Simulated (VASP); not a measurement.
# SiC5 (P6/mmm) in VASP: a series of runs, part 2 of 2

VASP 6.6.1.

## (3) Single point, PBE

This run uses another cell than the first one, of 9.00 Å³/atom.

The input, INCAR:

```
SYSTEM = SiC5
PREC = Accurate
ENCUT = 600
EDIFF = 1E-6
ISMEAR = 0
SIGMA = 0.2
LREAL = .FALSE.
LASPH = .TRUE.
NELM = 120
ALGO = Normal
ISIF = 2
LWAVE = .FALSE.
LCHARG = .TRUE.
GGA = PE
LELF = .TRUE.
LVHAR = .TRUE.
NBANDS = 21
GGA_COMPAT = .FALSE.
```

The input, KPOINTS:

```
regular mesh
0
G
  4 4 3
  0 0 0
```

The input, POSCAR:

```
SiC5
1.0
    3.9301482727      0.0000000027      0.0000000000
   -1.9650741386      3.4036082435      0.0000000000
    0.0000000000      0.0000000000      4.0353550619
Si C
1 5
Direct
    0.0000000000      0.0000000000      0.0000000000
    0.3333333333      0.6666666667      0.6686546542
    0.6666666667      0.3333333333      0.6686546542
    0.6666666667      0.3333333333      0.3313453458
    0.3333333333      0.6666666667      0.3313453458
    0.0000000000      0.0000000000      0.5000000000
```

Potentials or basis: VASP PAW PBE potentials, release 64 (Si, C).

Launch:

```
$ cat potpaw_PBE.64/Si/POTCAR potpaw_PBE.64/C/POTCAR > POTCAR
$ mpirun -np 1 vasp_std > vasp.out
```

OUTCAR:

```text
SYSTEM = SiC5
   PREC = Accurate
   ENCUT = 600
   EDIFF = 1E-6
   ISMEAR = 0
   LREAL = .FALSE.
   LASPH = .TRUE.
   NELM = 120
   ISIF = 2
   GGA = PE

 ion  position               nearest neighbor table
   1  0.000  0.000  0.000-   6 2.02   6 2.02
   2  0.333  0.667  0.669-   5 1.36
   3  0.667  0.333  0.669-   4 1.36
   4  0.667  0.333  0.331-   3 1.36
   5  0.333  0.667  0.331-   2 1.36
   6  0.000  0.000  0.500-   1 2.02   1 2.02

  LATTYP: Found a hexagonal cell.
 ALAT       =     3.9301482727
 C/A-ratio  =     1.0267691654

  Lattice vectors:

 A1 = (   3.9301482727,   0.0000000027,   0.0000000000)
 A2 = (  -1.9650741386,   3.4036082435,   0.0000000000)
 A3 = (   0.0000000000,   0.0000000000,   4.0353550619)

Analysis of symmetry for initial positions (statically):
=====================================================================
 Subroutine PRICEL returns:
 Original cell was already a primitive cell.

 Routine SETGRP: Setting up the symmetry group for a
 hexagonal supercell.

 Subroutine GETGRP returns: Found 24 space group operations
 (whereof 24 operations were pure point group operations)
 out of a pool of 24 trial point group operations.

The static configuration has the point symmetry D_6h.

Analysis of symmetry for dynamics (positions and initial velocities):
=====================================================================
 Subroutine PRICEL returns:
 Original cell was already a primitive cell.

 Routine SETGRP: Setting up the symmetry group for a
 hexagonal supercell.

 Subroutine GETGRP returns: Found 24 space group operations
 (whereof 24 operations were pure point group operations)
 out of a pool of 24 trial point group operations.

The dynamic configuration has the point symmetry D_6h.

 Subroutine INISYM returns: Found 24 space group operations
 (whereof 24 operations are pure point group operations),
 and found     1 'primitive' translations
[... 106 lines left out ...]
     AMIX_MAG =   1.60;   BMIX_MAG =  1.00
  volume/ion in A,a.u.               =       9.00        60.71
  Fermi-wavevector in a.u.,A,eV,Ry     =   1.249497  2.361207 21.241992  1.561242
  Thomas-Fermi vector in A             =   2.383535
   LORBIT       =      0    0 simple, 1 ext, 2 COOP (PROOUT), +10 PAW based schemes
   GGA     = PE    functional components
   LHFCALC =     F    Hartree Fock is set to
   AEXX    =    0.0000 exact exchange contribution
   IVDW    =     0    specifies the selected vdW correction
   LEPSILON=     F    determine dielectric tensor
   LRPA    =     F    only Hartree local field effects (RPA)
 non-spin polarized calculation
 Gauss-broadening in eV      SIGMA  =   0.20
  energy-cutoff  :      600.00
  volume of cell :       53.98
 maximum number of plane-waves:      1814
 NGX is ok and might be reduce to    32

 number of electron      24.0000001 magnetization

 Free energy of the ion-electron system (eV)
  ---------------------------------------------------
  ext. energy  EPLUGINS =         0.00000000
  ---------------------------------------------------
  free energy    TOTEN  =       -33.22522086 eV

  energy without entropy =      -33.17932812  energy(sigma->0) =      -33.20227449

 E-fermi :   7.2679     XC(G=0): -11.7431

 val. band max:        7.2427941240   @ k =   0.0000   0.0000   0.3333
 cond. band min:       7.3998121761   @ k =   0.2500   0.0000   0.3333
 fundamental gap:      0.1570180521
 Fermi energy:         7.2679432906

 k-point     1 :       0.0000    0.0000    0.0000
  band No.  band energies     occupation
      1     -11.0598      2.00000
      2      -4.9998      2.00000
      3      -3.2100      2.00000
      4      -1.9668      2.00000
      5       0.0126      2.00000
      6       1.2380      2.00000
[... 181 lines left out ...]
     20      13.1825      0.00000
     21      14.4669      0.00000

------------------------ aborting loop because EDIFF is reached ----------------------------------------

  FORCE on cell =-STRESS in cart. coord.  units (eV):
  Direction    XX          YY          ZZ          XY          YZ          ZX
  --------------------------------------------------------------------------------------
  -------------------------------------------------------------------------------------
  Total       -0.0816945     -0.0816945      0.1736303     -0.0000000      0.0000000      0.0000000
  in kB       -2.4247859     -2.4247859      5.1535414     -0.0000000      0.0000000      0.0000000
  external PRESSURE =       0.1013232 kB  Pullay stress =       0.0000000 kB

 VOLUME and BASIS-vectors are now :
 -----------------------------------------------------------------------------
  energy-cutoff  :      600.00
  volume of cell :       53.98
      direct lattice vectors                 reciprocal lattice vectors
     3.930148273  0.000000003  0.000000000     0.254443326  0.146902923  0.000000000
    -1.965074139  3.403608243  0.000000000    -0.000000000  0.293805846  0.000000000
     0.000000000  0.000000000  4.035355062     0.000000000  0.000000000  0.247809668

 POSITION                                       TOTAL-FORCE (eV/Angst)
 -----------------------------------------------------------------------------------
      0.00000      0.00000      0.00000        -0.000000      0.000000      0.000000
     -0.00000      2.26907      2.69826        -0.000000      0.000000      0.138988
      1.96507      1.13454      2.69826         0.000000      0.000000      0.138988
      1.96507      1.13454      1.33710         0.000000     -0.000000     -0.138988
     -0.00000      2.26907      1.33710        -0.000000      0.000000     -0.138988
      0.00000      0.00000      2.01768        -0.000000      0.000000      0.000000
 -----------------------------------------------------------------------------------
    total drift:                               -0.000000      0.000000      0.000000

  FREE ENERGIE OF THE ION-ELECTRON SYSTEM (eV)
  ---------------------------------------------------
  free  energy   TOTEN  =       -33.2252208576 eV

  energy  without entropy=      -33.1793281174  energy(sigma->0) =      -33.20227449
```

It took 11 s on 1 thread of Intel Xeon 8481C, shared host; peak memory 0.17 GiB.

Results:

```yaml
Free_energy: -33.2252 eV
Pressure: 0.0 GPa
Largest_force: 0.139 eV/Å
Band_gap_on_the_k_mesh: zero (bands 12 and 13 overlap by 0.89 eV)
```

Forces on the atoms (eV/Å):
```
Si   0.000  0.000  0.000
C    0.000  0.000  0.139
C    0.000  0.000  0.139
C    0.000  0.000 -0.139
C    0.000  0.000 -0.139
C    0.000  0.000  0.000
```

Stress tensor (GPa, compression positive):
```
-0.24  0.00  0.00
 0.00 -0.24  0.00
 0.00  0.00  0.52
```

Caveat: the k points lie up to 0.52 Å⁻¹ apart, too coarse for converged energies and pressures of a metal.

## (4) Single point, PBE

This run uses another cell than the first one, of 12.34 Å³/atom.

The input, INCAR:

```
SYSTEM = SiC5
PREC     = Accurate       ! precision mode
ENCUT    = 600            ! plane-wave cutoff, eV
EDIFF    = 1E-6           ! SCF threshold, eV
ISMEAR   = 0              ! smearing method
SIGMA    = 0.2            ! smearing width, eV
LREAL    = .False.        ! projectors in reciprocal space
LASPH    = .True.         ! aspherical terms in the spheres
NELM     = 120            ! most SCF steps
ALGO     = Normal         ! electronic algorithm
ISIF     = 2              ! what is computed and relaxed
LWAVE    = .False.        ! write WAVECAR
LCHARG   = .True.         ! write CHGCAR
GGA      = PE             ! functional
LELF     = .True.         ! ELF
LVHAR    = .True.       
NBANDS   = 21             ! bands
GGA_COMPAT= .False.
```

The input, KPOINTS:

```
regular mesh
0
Gamma
  5 5 3
  0 0 0
```

The input, POSCAR:

```
SiC5
1.0
    3.7581192098     -0.0000000029      0.0000000000
   -1.8790596024      3.2546267075      0.0000000000
    0.0000000000      0.0000000000      6.0522659112
Si C
1 5
Direct
    0.0000000000      0.0000000000      0.5000000000
    0.3333333333      0.6666666667      0.0000000000
    0.6666666667      0.3333333333      0.0000000000
    0.0000000000      0.0000000000      0.2188152013
    0.0000000000      0.0000000000      0.7811847987
    0.0000000000      0.0000000000      0.0000000000
```

Launch:

```
$ cat potpaw_PBE.64/Si/POTCAR potpaw_PBE.64/C/POTCAR > POTCAR
$ mpirun -np 1 vasp_std > vasp.out
```

Wall time 15 s (1 thread of Intel Xeon 8481C, shared host); peak memory 0.19 GiB.

Results (log left out):

| Quantity | Value |
| --- | --- |
| Free energy | -33.3045 eV |
| Pressure | -0.2 GPa |
| Largest force | 0.049 eV/Å |
| Band gap on the k mesh | zero (bands 12 and 13 overlap by 1.56 eV) |

Forces on the atoms (eV/Å):
```
Si   0.000  0.000  0.000
C    0.000  0.000  0.000
C    0.000  0.000  0.000
C    0.000  0.000  0.049
C    0.000  0.000 -0.049
C    0.000  0.000  0.000
```

Stress tensor (GPa, compression positive):
```
-0.03  0.00  0.00
 0.00 -0.03  0.00
 0.00  0.00 -0.43
```

Levels at points of the mesh, in eV from the Fermi level:
```
           k point  band 10  band 11  band 12  band 13  band 14  band 15
(0.00, 0.00, 0.00)    -2.96    -1.42    -0.62    -0.62     0.05     1.08
```

Caveat: the k points lie up to 0.39 Å⁻¹ apart, too coarse for converged energies and pressures of a metal.

## (5) Summary

| task | cell | k mesh | gap on the mesh (eV) | pressure (GPa) | largest force (eV/Å) |
| --- | --- | --- | --- | --- | --- |
| relaxation of cell and atoms | relaxed from a = 4.273, b = 4.273, c = 5.824 Å, angles 90.0, 90.0, 120.0°, 6 atoms, atomic positions A | 4 × 4 × 3 | none | 0.0 | 0.01 |
| single point | a = 3.930, b = 3.930, c = 4.035 Å, angles 90.0, 90.0, 120.0°, 6 atoms, atomic positions B | 4 × 4 × 3 | none | 0.0 | 0.14 |
| single point | a = 3.758, b = 3.758, c = 6.052 Å, angles 90.0, 90.0, 120.0°, 6 atoms, atomic positions C | 5 × 5 × 3 | none | -0.2 | 0.05 |

Alike in all rows: level PBE; potentials or basis VASP PAW PBE potentials, release 64 (Si, C); no spin polarisation; cutoff (eV) 600; smearing gaussian 0.2 eV.

Caveats: all runs use coarse meshes; the volume moved by over 15 % at a fixed basis, so the end points are rough (at least some runs).

Total energies depend on the potentials used, so only differences within one code and one set of settings carry meaning.

The gap in the log of VASP goes by the Fermi energy; the results here count the filled bands.